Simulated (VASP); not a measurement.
# TiO2 (I4_1/amd) in VASP: a series of runs

TiO2 is run at these levels: LDA; tasks: single point.

Program: VASP 6.6.1. These are calculated values, not measurements. Logs are shortened: lines on timing, memory, paths and dates and some standing lists are left out, and cuts for length are marked.

## Step 1: The cell of the first run

Symmetry: I4_1/amd, No. 141, tetragonal system. The conventional cell has a = 3.810 Å, b = 3.810 Å, c = 9.577 Å, α = 90.00°, β = 90.00°, γ = 90.00°. Ti (site symmetry -4m2) has 6 O at 1.95 to 1.98 Å within 2.6 Å. O (site symmetry 2mm) has 3 Ti at 1.95 to 1.98 Å and 2 O at 2.46 Å within 2.6 Å.

## Step 2: Single point, LDA (11.59 Å³/atom)

Input file INCAR:

```
PREC = Accurate ; ENCUT = 520
EDIFF = 1E-6 ; ISMEAR = -1
SIGMA = 0.08 ; LREAL = F
LASPH = T ; NELM = 100
ALGO = Normal ; ISIF = 2
LWAVE = F ; LCHARG = F
GGA = CA ; NBANDS = 33
```

Input file KPOINTS:

```
regular mesh
0
Gamma
  13 13 13
```

Input file POSCAR:

```
TiO2
1.0
   -1.9050334778      1.9050334778      4.7885042294
    1.9050334778     -1.9050334778      4.7885042294
    1.9050334778      1.9050334778     -4.7885042294
Ti O
2 4
Direct
    0.0000000000      0.0000000000      0.0000000000
    0.7500000000      0.2500000000      0.5000000000
    0.2066000000      0.2066000000      0.0000000000
    0.9566000000      0.4566000000      0.5000000000
    0.5434000000      0.0434000000      0.5000000000
    0.7934000000      0.7934000000      0.0000000000
```

Potentials or basis: VASP PAW LDA potentials, release 64 (Ti_sv, O).

Launch:

```bash
$ cat potpaw_LDA.64/Ti_sv/POTCAR potpaw_LDA.64/O/POTCAR > POTCAR
$ mpirun -np 1 vasp_std > vasp.out
```

OUTCAR:

```text
PREC = Accurate
   ENCUT = 520
   EDIFF = 1E-6
   ISMEAR = -1
   LREAL = F
   LASPH = T
   NELM = 100
   ISIF = 2
   GGA = CA

 ion  position               nearest neighbor table
   1  0.000  0.000  0.000-   5 1.95   4 1.95   5 1.95   4 1.95   3 1.98   6 1.98
   2  0.750  0.250  0.500-   6 1.95   3 1.95   6 1.95   3 1.95   4 1.98   5 1.98
   3  0.207  0.207  0.000-   2 1.95   2 1.95   1 1.98
   4  0.957  0.457  0.500-   1 1.95   1 1.95   2 1.98
   5  0.543  0.043  0.500-   1 1.95   1 1.95   2 1.98
   6  0.793  0.793  0.000-   2 1.95   2 1.95   1 1.98

  LATTYP: Found a body centered tetragonal cell.
 ALAT       =     3.8100669556
 C/A-ratio  =     2.5136063409

  Lattice vectors:

 A1 = (  -1.9050334778,   1.9050334778,   4.7885042294)
 A2 = (   1.9050334778,  -1.9050334778,   4.7885042294)
 A3 = (   1.9050334778,   1.9050334778,  -4.7885042294)

Analysis of symmetry for initial positions (statically):
=====================================================================
 Subroutine PRICEL returns:
 Original cell was already a primitive cell.

 Routine SETGRP: Setting up the symmetry group for a
 body centered tetragonal supercell.

 Subroutine GETGRP returns: Found 16 space group operations
 (whereof  8 operations were pure point group operations)
 out of a pool of 16 trial point group operations.

The static configuration has the point symmetry D_2d.
 The point group associated with its full space group is D_4h.

Analysis of symmetry for dynamics (positions and initial velocities):
=====================================================================
 Subroutine PRICEL returns:
 Original cell was already a primitive cell.

 Routine SETGRP: Setting up the symmetry group for a
 body centered tetragonal supercell.

 Subroutine GETGRP returns: Found 16 space group operations
 (whereof  8 operations were pure point group operations)
 out of a pool of 16 trial point group operations.

The dynamic configuration has the point symmetry D_2d.
 The point group associated with its full space group is D_4h.

 Subroutine INISYM returns: Found 16 space group operations
 (whereof  8 operations are pure point group operations),
 and found     1 'primitive' translations

----------------------------------------------------------------------------------------

                                     Primitive cell

  volume of cell :      69.5128

  direct lattice vectors                    reciprocal lattice vectors
    -1.905033478  1.905033478  4.788504229     0.000000000  0.262462579  0.104416740
     1.905033478 -1.905033478  4.788504229     0.262462579  0.000000000  0.104416740
     1.905033478  1.905033478 -4.788504229     0.262462579  0.262462579  0.000000000

  length of vectors
     5.494367831  5.494367831  5.494367831     0.282470283  0.282470283  0.371178139

  position of ions in fractional coordinates (direct lattice)
     0.000000000  0.000000000  0.000000000
     0.750000000  0.250000000  0.500000000
     0.206600000  0.206600000  0.000000000
     0.956600000  0.456600000  0.500000000
     0.543400000  0.043400000  0.500000000
     0.793400000  0.793400000  0.000000000

  ion indices of the primitive-cell ions
   primitive index   ion index
                 1           1
                 2           2
                 3           3
                 4           4
                 5           5
                 6           6

----------------------------------------------------------------------------------------

 KPOINTS: regular mesh

Automatic generation of k-mesh.
 Grid dimensions read from file:
 generate k-points for:   13   13   13

 Generating k-lattice:

  Cartesian coordinates                     Fractional coordinates (reciprocal lattice)
     0.000000000  0.020189429  0.008032057     0.076923077  0.000000000  0.000000000
     0.020189429  0.000000000  0.008032057     0.000000000  0.076923077  0.000000000
     0.020189429  0.020189429  0.000000000     0.000000000  0.000000000  0.076923077

  Length of vectors
     0.021728483  0.021728483  0.028552165

  Shift w.r.t. Gamma in fractional coordinates (k-lattice)
     0.000000000  0.000000000  0.000000000

 Subroutine IBZKPT returns following result:
 ===========================================

 Found    196 irreducible k-points:

 Following reciprocal coordinates:
            Coordinates               Weight
  0.000000  0.000000  0.000000      1.000000
  0.076923 -0.000000  0.000000      8.000000
  0.153846  0.000000  0.000000      8.000000
  0.230769 -0.000000  0.000000      8.000000
  0.307692  0.000000  0.000000      8.000000
  0.384615 -0.000000  0.000000      8.000000
[... 16 lines left out ...]
  0.384615  0.153846  0.000000     16.000000
  0.461538  0.153846  0.000000     16.000000
 [... further k-points ...]
   k-points           NKPTS =    196   k-points in BZ     NKDIM =    196   number of bands    NBANDS=     33
   number of dos      NEDOS =    301   number of ions     NIONS =      6
   total plane-waves  NPLWV =  74088
   dimension x,y,z NGX =    42 NGY =   42 NGZ =   42
   dimension x,y,z NGXF=    84 NGYF=   84 NGZF=   84
   ions per type =               2   4
   NGX,Y,Z   is equivalent  to a cutoff of  12.71, 12.71, 12.71 a.u.
   NGXF,Y,Z  is equivalent  to a cutoff of  25.42, 25.42, 25.42 a.u.
 SYSTEM =  unknown system
   PREC   = accura    normal or accurate (medium, high low for compatibility)
   ISTART =      0    job   : 0-new  1-cont  2-samecut
   ICHARG =      2    charge: 1-file 2-atom 10-const
   ISPIN  =      1    spin polarized calculation?
   LNONCOLLINEAR =      F non collinear calculations
   LSORBIT =      F    spin-orbit coupling
   LASPH  =      T    aspherical Exc in radial PAW
   ENCUT  =  520.0 eV  38.22 Ry    6.18 a.u.  10.22 10.22 10.22*2*pi/ulx,y,z
   NELM   =    100;   NELMIN=  2; NELMDL= -5     # of ELM steps
   EDIFF  = 0.1E-05   stopping-criterion for ELM
   LREAL  =      F    real-space projection
   EDIFFG = 0.1E-04   stopping-criterion for IOM
   NSW    =      0    number of steps for IOM
   IBRION =     -1    ionic relax: 0-MD 1-quasi-New 2-CG
   NFREE  =      0    steps in history (QN), initial steepest desc. (CG)
   ISIF   =      2    stress and relaxation
   ISYM   =      2    0-nonsym 1-usesym 2-fastsym
   POTIM  = 0.5000    time-step for ionic-motion
   TEBEG  =    0.0;   TEEND  =   0.0 temperature during run
   PSTRESS=    0.0 pullay stress
   NELECT =      48.0000    total number of electrons
   NUPDOWN=      -1.0000    fix difference up-down
   EMIN   =  10.00;   EMAX   =-10.00  energy-range for DOS
   EFERMI =   0.00;   METHOD = LEGACY
   ISMEAR =    -1;   SIGMA  =   0.08  broadening in eV -4-tet -1-fermi 0-gaus
   EFERMI_NEDOS =   21; number of points for ismear=-14 and -15
   IALGO  =     38    algorithm
   IMIX   =      4    mixing-type and parameters
     AMIX     =   0.40;   BMIX     =  1.00
     AMIX_MAG =   1.60;   BMIX_MAG =  1.00
  volume/ion in A,a.u.               =      11.59        78.18
  Fermi-wavevector in a.u.,A,eV,Ry     =   1.446994  2.734423 28.487784  2.093793
  Thomas-Fermi vector in A             =   2.565000
   LORBIT       =      0    0 simple, 1 ext, 2 COOP (PROOUT), +10 PAW based schemes
   GGA     = CA    functional components
   LHFCALC =     F    Hartree Fock is set to
   AEXX    =    0.0000 exact exchange contribution
   IVDW    =     0    specifies the selected vdW correction
   LEPSILON=     F    determine dielectric tensor
   LRPA    =     F    only Hartree local field effects (RPA)
 non-spin polarized calculation
  energy-cutoff  :      520.00
  volume of cell :       69.51
 maximum number of plane-waves:      1886
 NGX is ok and might be reduce to    42

 number of electron      48.0000000 magnetization

 Free energy of the ion-electron system (eV)
  ---------------------------------------------------
  ext. energy  EPLUGINS =         0.00000000
  ---------------------------------------------------
  free energy    TOTEN  =       -58.75018192 eV

  energy without entropy =      -58.75018163  energy(sigma->0) =      -58.75018178

 E-fermi :   3.9777     XC(G=0): -11.2344

 val. band max:        2.8706231870   @ k =  -0.4615   0.4615   0.0000
 cond. band min:       4.8752006617   @ k =   0.0000   0.0000   0.0000
 fundamental gap:      2.0045774747
 Fermi energy:         3.9777431776

 k-point     1 :       0.0000    0.0000    0.0000
  band No.  band energies     occupation
      1     -52.8161      2.00000
      2     -52.7560      2.00000
      3     -29.6791      2.00000
      4     -29.4330      2.00000
      5     -29.4330      2.00000
      6     -29.3620      2.00000
[... 25 lines left out ...]
     32       8.1035      0.00000
     33       8.1510      0.00000

 k-point     2 :       0.0769   -0.0000    0.0000
  band No.  band energies     occupation
      1     -52.8153      2.00000
      2     -52.7566      2.00000
      3     -29.6773      2.00000
      4     -29.4406      2.00000
      5     -29.4336      2.00000
      6     -29.3650      2.00000
[... 25 lines left out ...]
     32       8.1532      0.00000
     33       8.2995      0.00000

 k-point     3 :       0.1538    0.0000    0.0000
  band No.  band energies     occupation
      1     -52.8131      2.00000
      2     -52.7581      2.00000
      3     -29.6722      2.00000
      4     -29.4611      2.00000
      5     -29.4351      2.00000
      6     -29.3728      2.00000
[... 25 lines left out ...]
     32       8.3339      0.00000
     33       8.6343      0.00000

 k-point     4 :       0.2308   -0.0000    0.0000
  band No.  band energies     occupation
      1     -52.8097      2.00000
      2     -52.7606      2.00000
      3     -29.6651      2.00000
      4     -29.4889      2.00000
      5     -29.4371      2.00000
      6     -29.3826      2.00000
[... 673 lines left out ...]
     32       9.1667      0.00000
     33       9.3492      0.00000

 k-point    23 :       0.3846    0.1538    0.0000
  band No.  band energies     occupation
      1     -52.7975      2.00000
      2     -52.7701      2.00000
      3     -29.6382      2.00000
      4     -29.5569      2.00000
      5     -29.4586      2.00000
      6     -29.4085      2.00000
[... 25 lines left out ...]
     32       9.2496      0.00000
     33       9.4224      0.00000

 k-point    24 :       0.4615    0.1538    0.0000
  band No.  band energies     occupation
      1     -52.7963      2.00000
      2     -52.7708      2.00000
      3     -29.6418      2.00000
      4     -29.5659      2.00000
      5     -29.4581      2.00000
      6     -29.4138      2.00000
[... 25 lines left out ...]
     32       9.3423      0.00000
     33       9.5138      0.00000

 [... further k-points ...]

------------------------ aborting loop because EDIFF is reached ----------------------------------------

  FORCE on cell =-STRESS in cart. coord.  units (eV):
  Direction    XX          YY          ZZ          XY          YZ          ZX
  --------------------------------------------------------------------------------------
  -------------------------------------------------------------------------------------
  Total       -4.2802805     -4.2802805     -2.9827747      0.0000000     -0.0000000      0.0000000
  in kB      -98.6546871    -98.6546871    -68.7489293      0.0000000     -0.0000000      0.0000000
  external PRESSURE =     -88.6861012 kB  Pullay stress =       0.0000000 kB

 VOLUME and BASIS-vectors are now :
 -----------------------------------------------------------------------------
  energy-cutoff  :      520.00
  volume of cell :       69.51
      direct lattice vectors                 reciprocal lattice vectors
    -1.905033478  1.905033478  4.788504229     0.000000000  0.262462579  0.104416740
     1.905033478 -1.905033478  4.788504229     0.262462579  0.000000000  0.104416740
     1.905033478  1.905033478 -4.788504229     0.262462579  0.262462579  0.000000000

 POSITION                                       TOTAL-FORCE (eV/Angst)
 -----------------------------------------------------------------------------------
      0.00000      0.00000      0.00000        -0.000000     -0.000000      0.000000
      0.00000      1.90503      2.39425        -0.000000     -0.000000      0.000000
      0.00000      0.00000      1.97861        -0.000000      0.000000      0.011985
      0.00000      1.90503      4.37286         0.000000     -0.000000      0.011985
      0.00000      1.90503      0.41564         0.000000     -0.000000     -0.011985
      0.00000      0.00000      7.59840        -0.000000      0.000000     -0.011985
 -----------------------------------------------------------------------------------
    total drift:                                0.000000     -0.000000     -0.000000

  FREE ENERGIE OF THE ION-ELECTRON SYSTEM (eV)
  ---------------------------------------------------
  free  energy   TOTEN  =       -58.7501819240 eV

  energy  without entropy=      -58.7501816265  energy(sigma->0) =      -58.75018178
```

Wall time 6.4 min (1 thread of Intel Xeon 6975P-C (Granite Rapids), shared host); peak memory 0.47 GiB.

Results:

```
Free energy            : -58.7502 eV
Pressure               : -8.9 GPa
Largest force          : 0.012 eV/Å
Band gap on the k mesh : 2.00 eV (least direct gap 2.31 eV)
```

Forces on the atoms (eV/Å):
```
Ti   0.000  0.000  0.000
Ti   0.000  0.000  0.000
O    0.000  0.000  0.012
O    0.000  0.000  0.012
O    0.000  0.000 -0.012
O    0.000  0.000 -0.012
```

Levels at points of the mesh, in eV from the valence-band top:
```tsv
k point	band 21	band 22	band 23	band 24	band 25	band 26	band 27	band 28
(0.00, 0.00, 0.00)	-0.74	-0.73	-0.42	-0.42	2.00	2.75	3.92	3.92
```

Caveat: the cell stands under tension. A k mesh can miss the band edges.

(Part 1 of 2 ends here.)
